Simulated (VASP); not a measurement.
# AlN (F-43m) in VASP: a series of runs

AlN is run at these levels: PBE; tasks: single point.

Program: VASP 6.6.1. These are calculated values, not measurements. Logs are shortened: lines on timing, memory, paths and dates and some standing lists are left out, and cuts for length are marked.

## (1) The cell of the first run

The structure is cubic, space group F-43m (No. 216). Conventional cell: a = 4.370 Å, b = 4.370 Å, c = 4.370 Å, α = 90.00°, β = 90.00°, γ = 90.00°. Within 2.5 Å of Al (site symmetry -43m) lie 4 N at 1.89 Å. Within 2.5 Å of N (site symmetry -43m) lie 4 Al at 1.89 Å.

## (2) Single point, PBE

INCAR

```
PREC = Accurate
ENCUT = 600
EDIFF = 1E-6
ISMEAR = 1
SIGMA = 0.5
LREAL = F
LASPH = T
NELM = 120
ALGO = Normal
ISIF = 2
LWAVE = F
LCHARG = F
GGA = PE
NBANDS = 11
GGA_COMPAT = F
```

KPOINTS

```
Automatic mesh
0
Gamma
  8 8 8
```

POSCAR

```
AlN
1.0
    0.0000000000      2.1848764855      2.1848764855
    2.1848764855      0.0000000000      2.1848764855
    2.1848764855      2.1848764855      0.0000000000
Al N
1 1
Direct
    0.0000000000      0.0000000000      0.0000000000
    0.7500000000      0.7500000000      0.7500000000
```

Potentials or basis: VASP PAW PBE potentials, release 64 (Al, N).

Command:

```bash
$ cat potpaw_PBE.64/Al/POTCAR potpaw_PBE.64/N/POTCAR > POTCAR
$ mpirun -np 1 vasp_std > vasp.out
```

OUTCAR:

```text
PREC = Accurate
   ENCUT = 600
   EDIFF = 1E-6
   ISMEAR = 1
   LREAL = F
   LASPH = T
   NELM = 120
   ISIF = 2
   GGA = PE

 ion  position               nearest neighbor table
   1  0.000  0.000  0.000-   2 1.89   2 1.89   2 1.89   2 1.89
   2  0.750  0.750  0.750-   1 1.89   1 1.89   1 1.89   1 1.89

  LATTYP: Found a face centered cubic cell.
 ALAT       =     4.3697529710

  Lattice vectors:

 A1 = (   0.0000000000,   2.1848764855,   2.1848764855)
 A2 = (   2.1848764855,   0.0000000000,   2.1848764855)
 A3 = (   2.1848764855,   2.1848764855,   0.0000000000)

Analysis of symmetry for initial positions (statically):
=====================================================================
 Subroutine PRICEL returns:
 Original cell was already a primitive cell.

 Routine SETGRP: Setting up the symmetry group for a
 face centered cubic supercell.

 Subroutine GETGRP returns: Found 24 space group operations
 (whereof 24 operations were pure point group operations)
 out of a pool of 48 trial point group operations.

The static configuration has the point symmetry T_d .

Analysis of symmetry for dynamics (positions and initial velocities):
=====================================================================
 Subroutine PRICEL returns:
 Original cell was already a primitive cell.

 Routine SETGRP: Setting up the symmetry group for a
 face centered cubic supercell.

 Subroutine GETGRP returns: Found 24 space group operations
 (whereof 24 operations were pure point group operations)
 out of a pool of 48 trial point group operations.

The dynamic configuration has the point symmetry T_d .

 Subroutine INISYM returns: Found 24 space group operations
 (whereof 24 operations are pure point group operations),
 and found     1 'primitive' translations

----------------------------------------------------------------------------------------

                                     Primitive cell

  volume of cell :      20.8598

  direct lattice vectors                    reciprocal lattice vectors
     0.000000000  2.184876485  2.184876485    -0.228845888  0.228845888  0.228845888
     2.184876485  0.000000000  2.184876485     0.228845888 -0.228845888  0.228845888
     2.184876485  2.184876485  0.000000000     0.228845888  0.228845888 -0.228845888

  length of vectors
     3.089881958  3.089881958  3.089881958     0.396372706  0.396372706  0.396372706

  position of ions in fractional coordinates (direct lattice)
     0.000000000  0.000000000  0.000000000
     0.750000000  0.750000000  0.750000000

  ion indices of the primitive-cell ions
   primitive index   ion index
                 1           1
                 2           2

----------------------------------------------------------------------------------------

 KPOINTS: Automatic mesh

Automatic generation of k-mesh.
 Grid dimensions read from file:
 generate k-points for:    8    8    8

 Generating k-lattice:

  Cartesian coordinates                     Fractional coordinates (reciprocal lattice)
    -0.028605736  0.028605736  0.028605736     0.125000000  0.000000000  0.000000000
     0.028605736 -0.028605736  0.028605736     0.000000000  0.125000000  0.000000000
     0.028605736  0.028605736 -0.028605736     0.000000000  0.000000000  0.125000000

  Length of vectors
     0.049546588  0.049546588  0.049546588

  Shift w.r.t. Gamma in fractional coordinates (k-lattice)
     0.000000000  0.000000000  0.000000000

 Subroutine IBZKPT returns following result:
 ===========================================

 Found     29 irreducible k-points:

 Following reciprocal coordinates:
            Coordinates               Weight
  0.000000  0.000000  0.000000      1.000000
  0.125000  0.000000  0.000000      8.000000
  0.250000  0.000000  0.000000      8.000000
  0.375000  0.000000  0.000000      8.000000
  0.500000  0.000000  0.000000      4.000000
  0.125000  0.125000  0.000000      6.000000
[... 16 lines left out ...]
  0.500000  0.250000  0.125000     48.000000
 -0.375000  0.250000  0.125000     24.000000
 [... further k-points ...]
   k-points           NKPTS =     29   k-points in BZ     NKDIM =     29   number of bands    NBANDS=     11
   number of dos      NEDOS =    301   number of ions     NIONS =      2
   total plane-waves  NPLWV =  21952
   dimension x,y,z NGX =    28 NGY =   28 NGZ =   28
   dimension x,y,z NGXF=    56 NGYF=   56 NGZF=   56
   ions per type =               1   1
   NGX,Y,Z   is equivalent  to a cutoff of  15.06, 15.06, 15.06 a.u.
   NGXF,Y,Z  is equivalent  to a cutoff of  30.13, 30.13, 30.13 a.u.
 SYSTEM =  unknown system
   PREC   = accura    normal or accurate (medium, high low for compatibility)
   ISTART =      0    job   : 0-new  1-cont  2-samecut
   ICHARG =      2    charge: 1-file 2-atom 10-const
   ISPIN  =      1    spin polarized calculation?
   LNONCOLLINEAR =      F non collinear calculations
   LSORBIT =      F    spin-orbit coupling
   LASPH  =      T    aspherical Exc in radial PAW
   ENCUT  =  600.0 eV  44.10 Ry    6.64 a.u.   6.17  6.17  6.17*2*pi/ulx,y,z
   NELM   =    120;   NELMIN=  2; NELMDL= -5     # of ELM steps
   EDIFF  = 0.1E-05   stopping-criterion for ELM
   LREAL  =      F    real-space projection
   EDIFFG = 0.1E-04   stopping-criterion for IOM
   NSW    =      0    number of steps for IOM
   IBRION =     -1    ionic relax: 0-MD 1-quasi-New 2-CG
   NFREE  =      0    steps in history (QN), initial steepest desc. (CG)
   ISIF   =      2    stress and relaxation
   ISYM   =      2    0-nonsym 1-usesym 2-fastsym
   POTIM  = 0.5000    time-step for ionic-motion
   TEBEG  =    0.0;   TEEND  =   0.0 temperature during run
   PSTRESS=    0.0 pullay stress
   NELECT =       8.0000    total number of electrons
   NUPDOWN=      -1.0000    fix difference up-down
   EMIN   =  10.00;   EMAX   =-10.00  energy-range for DOS
   EFERMI =   0.00;   METHOD = LEGACY
   ISMEAR =     1;   SIGMA  =   0.50  broadening in eV -4-tet -1-fermi 0-gaus
   EFERMI_NEDOS =   21; number of points for ismear=-14 and -15
   IALGO  =     38    algorithm
   IMIX   =      4    mixing-type and parameters
     AMIX     =   0.40;   BMIX     =  1.00
     AMIX_MAG =   1.60;   BMIX_MAG =  1.00
  volume/ion in A,a.u.               =      10.43        70.38
  Fermi-wavevector in a.u.,A,eV,Ry     =   1.189418  2.247675 19.248377  1.414716
  Thomas-Fermi vector in A             =   2.325526
   LORBIT       =      0    0 simple, 1 ext, 2 COOP (PROOUT), +10 PAW based schemes
   GGA     = PE    functional components
   LHFCALC =     F    Hartree Fock is set to
   AEXX    =    0.0000 exact exchange contribution
   IVDW    =     0    specifies the selected vdW correction
   LEPSILON=     F    determine dielectric tensor
   LRPA    =     F    only Hartree local field effects (RPA)
 non-spin polarized calculation
 Methfessel and Paxton  Order N= 1 SIGMA  =   0.50
  energy-cutoff  :      600.00
  volume of cell :       20.86
 maximum number of plane-waves:       725
 NGX is ok and might be reduce to    28

 number of electron       7.9999999 magnetization

 Free energy of the ion-electron system (eV)
  ---------------------------------------------------
  ext. energy  EPLUGINS =         0.00000000
  ---------------------------------------------------
  free energy    TOTEN  =       -14.83496143 eV

  energy without entropy =      -14.85502747  energy(sigma->0) =      -14.84165011

 E-fermi :   6.1079     XC(G=0): -10.9289

 val. band max:        5.9558870319   @ k =   0.0000   0.0000   0.0000
 cond. band min:       9.2758571966   @ k =   0.5000   0.5000   0.0000
 fundamental gap:      3.3199701647
 Fermi energy:         6.1078526648

 k-point     1 :       0.0000    0.0000    0.0000
  band No.  band energies     occupation
      1      -9.0178      2.00000
      2       5.9559      1.48902
      3       5.9559      1.48902
      4       5.9559      1.48902
      5      10.1426     -0.00000
      6      18.5067      0.00000
      7      18.5067      0.00000
      8      18.5067      0.00000
      9      23.6369      0.00000
     10      23.6369      0.00000
     11      25.0366      0.00000

 k-point     2 :       0.1250    0.0000    0.0000
  band No.  band energies     occupation
      1      -8.7910      2.00000
      2       4.7770      2.00109
      3       5.8775      1.69562
      4       5.8775      1.69562
      5      11.0846     -0.00000
      6      17.9335      0.00000
      7      18.6791      0.00000
      8      18.6791      0.00000
      9      22.0995      0.00000
     10      22.0995      0.00000
     11      23.9888      0.00000

 k-point     3 :       0.2500    0.0000    0.0000
  band No.  band energies     occupation
      1      -8.1687      2.00000
      2       2.6990      2.00000
      3       5.7006      1.98728
      4       5.7007      1.98728
      5      12.4033     -0.00000
      6      16.9174      0.00000
      7      18.2755      0.00000
      8      18.2755      0.00000
      9      22.2240      0.00000
     10      22.2240      0.00000
     11      23.1866      0.00000

 k-point     4 :       0.3750    0.0000    0.0000
  band No.  band energies     occupation
      1      -7.3825      2.00000
      2       0.8814      2.00000
      3       5.5394      2.06824
      4       5.5394      2.06824
      5      13.1271     -0.00000
      6      16.1266      0.00000
      7      17.4352      0.00000
      8      17.4352      0.00000
      9      23.4767      0.00000
     10      24.2528      0.00000
     11      24.2528      0.00000
[... 239 lines left out ...]
 k-point    22 :       0.3750    0.2500    0.1250
  band No.  band energies     occupation
      1      -7.6686      2.00000
      2       2.3956      2.00000
      3       4.4813      2.00004
      4       5.3545      2.05471
      5      12.7603     -0.00000
      6      16.4727      0.00000
      7      16.8042      0.00000
      8      19.2306      0.00000
      9      20.5974      0.00000
     10      25.0695      0.00000
     11      27.5836      0.00000

 k-point    23 :       0.5000    0.2500    0.1250
  band No.  band energies     occupation
      1      -6.9910      2.00000
      2       1.3393      2.00000
      3       3.8897      2.00000
      4       5.0270      2.00916
      5      12.9988     -0.00000
      6      15.5875     -0.00000
      7      17.4805      0.00000
      8      18.8337      0.00000
      9      21.9872      0.00000
     10      25.5975      0.00000
     11      27.7143      0.00000

 k-point    24 :      -0.3750    0.2500    0.1250
  band No.  band energies     occupation
      1      -6.6546      2.00000
      2       0.8216      2.00000
      3       3.7354      2.00000
      4       4.8407      2.00198
      5      13.0561     -0.00000
      6      15.2017     -0.00000
      7      18.1168      0.00000
      8      18.6332      0.00000
      9      23.1217      0.00000
     10      24.7178      0.00000
     11      27.9831      0.00000

 [... further k-points ...]

------------------------ aborting loop because EDIFF is reached ----------------------------------------

  FORCE on cell =-STRESS in cart. coord.  units (eV):
  Direction    XX          YY          ZZ          XY          YZ          ZX
  --------------------------------------------------------------------------------------
  -------------------------------------------------------------------------------------
  Total        0.5411079      0.5411079      0.5411079      0.0000000     -0.0000000      0.0000000
  in kB       41.5607901     41.5607901     41.5607901      0.0000000     -0.0000000      0.0000000
  external PRESSURE =      41.5607901 kB  Pullay stress =       0.0000000 kB

 VOLUME and BASIS-vectors are now :
 -----------------------------------------------------------------------------
  energy-cutoff  :      600.00
  volume of cell :       20.86
      direct lattice vectors                 reciprocal lattice vectors
     0.000000000  2.184876485  2.184876485    -0.228845888  0.228845888  0.228845888
     2.184876485  0.000000000  2.184876485     0.228845888 -0.228845888  0.228845888
     2.184876485  2.184876485  0.000000000     0.228845888  0.228845888 -0.228845888

 POSITION                                       TOTAL-FORCE (eV/Angst)
 -----------------------------------------------------------------------------------
      0.00000      0.00000      0.00000        -0.000000     -0.000000     -0.000000
      3.27731      3.27731      3.27731         0.000000      0.000000      0.000000
 -----------------------------------------------------------------------------------
    total drift:                               -0.000000     -0.000000     -0.000000

  FREE ENERGIE OF THE ION-ELECTRON SYSTEM (eV)
  ---------------------------------------------------
  free  energy   TOTEN  =       -14.8349614296 eV

  energy  without entropy=      -14.8550274654  energy(sigma->0) =      -14.84165011
```

Wall time 16 s (1 thread of Intel Xeon 8481C, shared host); peak memory 0.14 GiB.

Results:

* Free energy: -14.8350 eV
* Pressure: 4.2 GPa
* Band gap on the k mesh: 3.32 eV (least direct gap 4.19 eV)

Levels at points of the mesh, in eV from the valence-band top:
```csv
k point,band 1,band 2,band 3,band 4,band 5,band 6,band 7,band 8,band 9
"(0.00, 0.00, 0.00)",-14.97,0.00,0.00,0.00,4.19,12.55,12.55,12.55,17.68
"(0.50, 0.00, 0.00)",-12.93,-5.85,-0.48,-0.48,7.37,9.86,11.14,11.14,17.97
"(0.50, 0.50, 0.00)",-12.30,-4.90,-1.77,-1.77,3.32,8.61,13.94,15.72,15.72
```

Caveat: the cell stands under pressure. A k mesh can miss the band edges.

## (3) Single point, PBE

INCAR

```
PREC = Accurate
ENCUT = 600
EDIFF = 1E-6
ISMEAR = 0
SIGMA = 0.01
LREAL = F
LASPH = T
NELM = 120
ALGO = Normal
ISIF = 2
LWAVE = F
LCHARG = T
GGA = PE
LELF = T
LVHAR = T
NBANDS = 11
GGA_COMPAT = F
```

KPOINTS is that of step 2.

POSCAR is that of step 2.

Potentials or basis: VASP PAW PBE potentials, release 64 (Al, N).

Command:

```bash
$ cat potpaw_PBE.64/Al/POTCAR potpaw_PBE.64/N/POTCAR > POTCAR
$ mpirun -np 1 vasp_std > vasp.out
```

It took 11 s on 1 thread of Intel Xeon 8481C, shared host; peak memory 0.15 GiB.

Results (log left out):

```
Free energy            : -14.8425 eV
Pressure               : 4.2 GPa
Band gap on the k mesh : 3.32 eV (least direct gap 4.19 eV)
```

Levels at points of the mesh, in eV from the valence-band top:
| k point | band 2 | band 3 | band 4 | band 5 | band 6 | band 7 |
| --- | --- | --- | --- | --- | --- | --- |
| (0.00, 0.00, 0.00) | 0.00 | 0.00 | 0.00 | 4.19 | 12.55 | 12.55 |
| (0.50, 0.00, 0.00) | -5.85 | -0.48 | -0.48 | 7.37 | 9.86 | 11.14 |
| (0.50, 0.50, 0.00) | -4.90 | -1.77 | -1.77 | 3.32 | 8.61 | 13.94 |

Caveat: the cell stands under pressure. A k mesh can miss the band edges.
